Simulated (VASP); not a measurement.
# Si2Ni (MoSi2 type) (I4/mmm) in VASP: notebook

Si2Ni (MoSi2 type) is run at these levels: PBE; tasks: single point, relaxation of cell and atoms.

All numbers are computed with VASP 6.6.1; they aren't measurements. Logs are shortened: lines on timing, memory, paths and dates and some standing lists are left out, and cuts for length are marked.

## (1) The cell of the first run

It takes space group I4/mmm (No. 139, tetragonal). Conventional cell: a = 3.311 Å, b = 3.311 Å, c = 7.037 Å, α = 90.00°, β = 90.00°, γ = 90.00°. Within 3.1 Å of Ni (site symmetry 4/mmm) lie 10 Si at 2.34 to 2.62 Å. Within 3.1 Å of Si (site symmetry 4mm) lie 5 Ni at 2.34 to 2.62 Å and 5 Si at 2.36 to 2.61 Å.

## (2) Single point, PBE

The input, INCAR:

```
PREC = Accurate
ENCUT = 520
EDIFF = 1E-6
ISMEAR = -1
SIGMA = 0.1
LREAL = False
LASPH = True
NELM = 60
ALGO = Normal
ISIF = 2
LWAVE = False
LCHARG = True
GGA = PE
LELF = True
LVHAR = True
NBANDS = 16
```

The input, KPOINTS:

```
regular mesh
0
Gamma
  15 15 15
```

The input, POSCAR:

```
Si2Ni
1.0
   -1.6554647372      1.6554647372      3.5184678332
    1.6554647372     -1.6554647372      3.5184678332
    1.6554647372      1.6554647372     -3.5184678332
Ni Si
1 2
Direct
    0.0000000000      0.0000000000      0.0000000000
    0.3321079378      0.3321079378      0.0000000000
   -0.3321079378     -0.3321079378      0.0000000000
```

Potentials or basis: VASP PAW PBE potentials, release 64 (Ni, Si).

The run is started by

```bash
$ cat potpaw_PBE.64/Ni/POTCAR potpaw_PBE.64/Si/POTCAR > POTCAR
$ mpirun -np 1 vasp_std > vasp.out
```

OUTCAR:

```text
PREC = Accurate
   ENCUT = 520
   EDIFF = 1E-6
   ISMEAR = -1
   LREAL = False
   LASPH = True
   NELM = 60
   ISIF = 2
   GGA = PE

 ion  position               nearest neighbor table
   1  0.000  0.000  0.000-   2 2.34   3 2.34   3 2.62   3 2.62   3 2.62   2 2.62   2 2.62   2 2.62
                             3 2.62   2 2.62
   2  0.332  0.332  0.000-   1 2.34   3 2.36   3 2.61   3 2.61   3 2.61   3 2.61   1 2.62   1 2.62
                             1 2.62   1 2.62
   3  0.668  0.668  0.000-   1 2.34   2 2.36   2 2.61   2 2.61   2 2.61   2 2.61   1 2.62   1 2.62
                             1 2.62   1 2.62

  LATTYP: Found a body centered tetragonal cell.
 ALAT       =     3.3109294744
 C/A-ratio  =     2.1253656174

  Lattice vectors:

 A1 = (  -1.6554647372,   1.6554647372,   3.5184678332)
 A2 = (   1.6554647372,  -1.6554647372,   3.5184678332)
 A3 = (   1.6554647372,   1.6554647372,  -3.5184678332)

Analysis of symmetry for initial positions (statically):
=====================================================================
 Subroutine PRICEL returns:
 Original cell was already a primitive cell.

 Routine SETGRP: Setting up the symmetry group for a
 body centered tetragonal supercell.

 Subroutine GETGRP returns: Found 16 space group operations
 (whereof 16 operations were pure point group operations)
 out of a pool of 16 trial point group operations.

The static configuration has the point symmetry D_4h.

Analysis of symmetry for dynamics (positions and initial velocities):
=====================================================================
 Subroutine PRICEL returns:
 Original cell was already a primitive cell.

 Routine SETGRP: Setting up the symmetry group for a
 body centered tetragonal supercell.

 Subroutine GETGRP returns: Found 16 space group operations
 (whereof 16 operations were pure point group operations)
 out of a pool of 16 trial point group operations.

The dynamic configuration has the point symmetry D_4h.

 Subroutine INISYM returns: Found 16 space group operations
 (whereof 16 operations are pure point group operations),
 and found     1 'primitive' translations

----------------------------------------------------------------------------------------

                                     Primitive cell

  volume of cell :      38.5703

  direct lattice vectors                    reciprocal lattice vectors
    -1.655464737  1.655464737  3.518467833     0.000000000  0.302029991  0.142107310
     1.655464737 -1.655464737  3.518467833     0.302029991  0.000000000  0.142107310
     1.655464737  1.655464737 -3.518467833     0.302029991  0.302029991  0.000000000

  length of vectors
     4.226197213  4.226197213  4.226197213     0.333791257  0.333791257  0.427134910

  position of ions in fractional coordinates (direct lattice)
     0.000000000  0.000000000  0.000000000
     0.332107938  0.332107938  0.000000000
     0.667892062  0.667892062  0.000000000

  ion indices of the primitive-cell ions
   primitive index   ion index
                 1           1
                 2           2
                 3           3

----------------------------------------------------------------------------------------

 KPOINTS: regular mesh

Automatic generation of k-mesh.
 Grid dimensions read from file:
 generate k-points for:   15   15   15

 Generating k-lattice:

  Cartesian coordinates                     Fractional coordinates (reciprocal lattice)
     0.000000000  0.020135333  0.009473821     0.066666667 -0.000000000  0.000000000
     0.020135333  0.000000000  0.009473821    -0.000000000  0.066666667  0.000000000
     0.020135333  0.020135333  0.000000000     0.000000000  0.000000000  0.066666667

  Length of vectors
     0.022252750  0.022252750  0.028475661

  Shift w.r.t. Gamma in fractional coordinates (k-lattice)
     0.000000000  0.000000000  0.000000000

 Subroutine IBZKPT returns following result:
 ===========================================

 Found    288 irreducible k-points:

 Following reciprocal coordinates:
            Coordinates               Weight
  0.000000  0.000000  0.000000      1.000000
  0.066667  0.000000 -0.000000      8.000000
  0.133333  0.000000 -0.000000      8.000000
  0.200000  0.000000  0.000000      8.000000
  0.266667  0.000000 -0.000000      8.000000
  0.333333  0.000000 -0.000000      8.000000
[... 16 lines left out ...]
  0.133333  0.133333  0.000000      8.000000
  0.200000  0.133333  0.000000     16.000000
 [... further k-points ...]
   k-points           NKPTS =    288   k-points in BZ     NKDIM =    288   number of bands    NBANDS=     16
   number of dos      NEDOS =    301   number of ions     NIONS =      3
   total plane-waves  NPLWV =  32768
   dimension x,y,z NGX =    32 NGY =   32 NGZ =   32
   dimension x,y,z NGXF=    64 NGYF=   64 NGZF=   64
   ions per type =               1   2
   NGX,Y,Z   is equivalent  to a cutoff of  12.59, 12.59, 12.59 a.u.
   NGXF,Y,Z  is equivalent  to a cutoff of  25.18, 25.18, 25.18 a.u.
 SYSTEM =  unknown system
   PREC   = accura    normal or accurate (medium, high low for compatibility)
   ISTART =      0    job   : 0-new  1-cont  2-samecut
   ICHARG =      2    charge: 1-file 2-atom 10-const
   ISPIN  =      1    spin polarized calculation?
   LNONCOLLINEAR =      F non collinear calculations
   LSORBIT =      F    spin-orbit coupling
   LASPH  =      T    aspherical Exc in radial PAW
   ENCUT  =  520.0 eV  38.22 Ry    6.18 a.u.   7.86  7.86  7.86*2*pi/ulx,y,z
   NELM   =     60;   NELMIN=  2; NELMDL= -5     # of ELM steps
   EDIFF  = 0.1E-05   stopping-criterion for ELM
   LREAL  =      F    real-space projection
   EDIFFG = 0.1E-04   stopping-criterion for IOM
   NSW    =      0    number of steps for IOM
   IBRION =     -1    ionic relax: 0-MD 1-quasi-New 2-CG
   NFREE  =      0    steps in history (QN), initial steepest desc. (CG)
   ISIF   =      2    stress and relaxation
   ISYM   =      2    0-nonsym 1-usesym 2-fastsym
   POTIM  = 0.5000    time-step for ionic-motion
   TEBEG  =    0.0;   TEEND  =   0.0 temperature during run
   PSTRESS=    0.0 pullay stress
   NELECT =      18.0000    total number of electrons
   NUPDOWN=      -1.0000    fix difference up-down
   EMIN   =  10.00;   EMAX   =-10.00  energy-range for DOS
   EFERMI =   0.00;   METHOD = LEGACY
   ISMEAR =    -1;   SIGMA  =   0.10  broadening in eV -4-tet -1-fermi 0-gaus
   EFERMI_NEDOS =   21; number of points for ismear=-14 and -15
   IALGO  =     38    algorithm
   IMIX   =      4    mixing-type and parameters
     AMIX     =   0.40;   BMIX     =  1.00
     AMIX_MAG =   1.60;   BMIX_MAG =  1.00
  volume/ion in A,a.u.               =      12.86        86.76
  Fermi-wavevector in a.u.,A,eV,Ry     =   1.269837  2.399643 21.939191  1.612485
  Thomas-Fermi vector in A             =   2.402856
   LORBIT       =      0    0 simple, 1 ext, 2 COOP (PROOUT), +10 PAW based schemes
   GGA     = PE    functional components
   LHFCALC =     F    Hartree Fock is set to
   AEXX    =    0.0000 exact exchange contribution
   IVDW    =     0    specifies the selected vdW correction
   LEPSILON=     F    determine dielectric tensor
   LRPA    =     F    only Hartree local field effects (RPA)
 non-spin polarized calculation
  energy-cutoff  :      520.00
  volume of cell :       38.57
 maximum number of plane-waves:      1051
   NGX = 15   NGY = 15   NGZ = 15

 number of electron      17.9999994 magnetization

 Free energy of the ion-electron system (eV)
  ---------------------------------------------------
  ext. energy  EPLUGINS =         0.00000000
  ---------------------------------------------------
  free energy    TOTEN  =       -16.30810479 eV

  energy without entropy =      -16.25524639  energy(sigma->0) =      -16.28167559

 E-fermi :  10.6910     XC(G=0): -11.8543

 val. band max:       10.6901811924   @ k =   0.4667   0.0667   0.0000
 cond. band min:      10.7006956082   @ k =  -0.2000   0.2000   0.0000
 fundamental gap:      0.0105144157
 Fermi energy:        10.6910009456

 k-point     1 :       0.0000    0.0000    0.0000
  band No.  band energies     occupation
      1      -3.3676      2.00000
      2       5.3124      2.00000
      3       7.1794      2.00000
      4       7.1794      2.00000
      5       7.7964      2.00000
      6       8.4614      2.00000
[... 8 lines left out ...]
     15      17.2155      0.00000
     16      18.9427      0.00000

 k-point     2 :       0.0667    0.0000   -0.0000
  band No.  band energies     occupation
      1      -3.2966      2.00000
      2       5.2752      2.00000
      3       7.0064      2.00000
      4       7.2067      2.00000
      5       7.7857      2.00000
      6       8.4171      2.00000
[... 8 lines left out ...]
     15      17.5215      0.00000
     16      19.1547      0.00000

 k-point     3 :       0.1333    0.0000   -0.0000
  band No.  band energies     occupation
      1      -3.0843      2.00000
      2       5.1462      2.00000
      3       6.5802      2.00000
      4       7.2839      2.00000
      5       7.7378      2.00000
      6       8.3002      2.00000
[... 8 lines left out ...]
     15      18.0391      0.00000
     16      19.0760      0.00000

 k-point     4 :       0.2000    0.0000    0.0000
  band No.  band energies     occupation
      1      -2.7327      2.00000
      2       4.8260      2.00000
      3       6.0759      2.00000
      4       7.3942      2.00000
      5       7.5875      2.00000
      6       8.1513      2.00000
[... 8 lines left out ...]
     15      17.8874      0.00000
     16      18.4083      0.00000
[... 324 lines left out ...]
 k-point    22 :      -0.0667    0.0667    0.0000
  band No.  band energies     occupation
      1      -3.2514      2.00000
      2       5.3659      2.00000
      3       7.0128      2.00000
      4       7.0346      2.00000
      5       7.7856      2.00000
      6       8.3633      2.00000
[... 8 lines left out ...]
     15      17.7799      0.00000
     16      19.2696      0.00000

 k-point    23 :       0.1333    0.1333    0.0000
  band No.  band energies     occupation
      1      -2.7023      2.00000
      2       4.5921      2.00000
      3       6.6073      2.00000
      4       6.9582      2.00000
      5       7.7712      2.00000
      6       7.9898      2.00000
[... 8 lines left out ...]
     15      17.1073      0.00000
     16      19.9613      0.00000

 k-point    24 :       0.2000    0.1333    0.0000
  band No.  band energies     occupation
      1      -2.3049      2.00000
      2       4.2385      2.00000
      3       6.0948      2.00000
      4       7.0090      2.00000
      5       7.6331      2.00000
      6       7.8141      2.00000
[... 8 lines left out ...]
     15      17.6289      0.00000
     16      20.4366      0.00000

 [... further k-points ...]
[... 5 lines left out ...]
  --------------------------------------------------------------------------------------
  -------------------------------------------------------------------------------------
  Total        0.0081209      0.0081209      0.0414409      0.0000000     -0.0000000      0.0000000
  in kB        0.3373347      0.3373347      1.7214167      0.0000000     -0.0000000      0.0000000
  external PRESSURE =       0.7986954 kB  Pullay stress =       0.0000000 kB

 VOLUME and BASIS-vectors are now :
 -----------------------------------------------------------------------------
  energy-cutoff  :      520.00
  volume of cell :       38.57
      direct lattice vectors                 reciprocal lattice vectors
    -1.655464737  1.655464737  3.518467833     0.000000000  0.302029991  0.142107310
     1.655464737 -1.655464737  3.518467833     0.302029991  0.000000000  0.142107310
     1.655464737  1.655464737 -3.518467833     0.302029991  0.302029991  0.000000000

 POSITION                                       TOTAL-FORCE (eV/Angst)
 -----------------------------------------------------------------------------------
      0.00000      0.00000      0.00000         0.000000      0.000000     -0.000000
      0.00000      0.00000      2.33702        -0.000000     -0.000000     -0.000430
      0.00000      0.00000      4.69991        -0.000000     -0.000000      0.000430
 -----------------------------------------------------------------------------------
    total drift:                               -0.000000      0.000000      0.000000

  FREE ENERGIE OF THE ION-ELECTRON SYSTEM (eV)
  ---------------------------------------------------
  free  energy   TOTEN  =       -16.3081047939 eV

  energy  without entropy=      -16.2552463888  energy(sigma->0) =      -16.28167559
```

Wall time 2.7 min (1 thread of Intel Xeon Platinum 8375C at 2.90GHz (Ice Lake), shared host); peak memory 0.31 GiB.

Results:

```
Free energy            : -16.3081 eV
Pressure               : 0.1 GPa
Band gap on the k mesh : zero (bands 9 and 10 overlap by 2.23 eV)
```

Stress tensor (GPa, compression positive):
```
0.03 0.00 0.00
0.00 0.03 0.00
0.00 0.00 0.17
```

Levels at points of the mesh, in eV from the Fermi level:
```
           k point  band 6  band 7  band 8  band 9  band 10  band 11  band 12  band 13
(0.00, 0.00, 0.00)   -2.23   -2.01   -0.10    1.28     1.51     1.51     2.07     2.07
```

Spin polarisation is off, so any magnetic state and its effect on volume and gap are missing.

(Continued in part 2 of 2.)
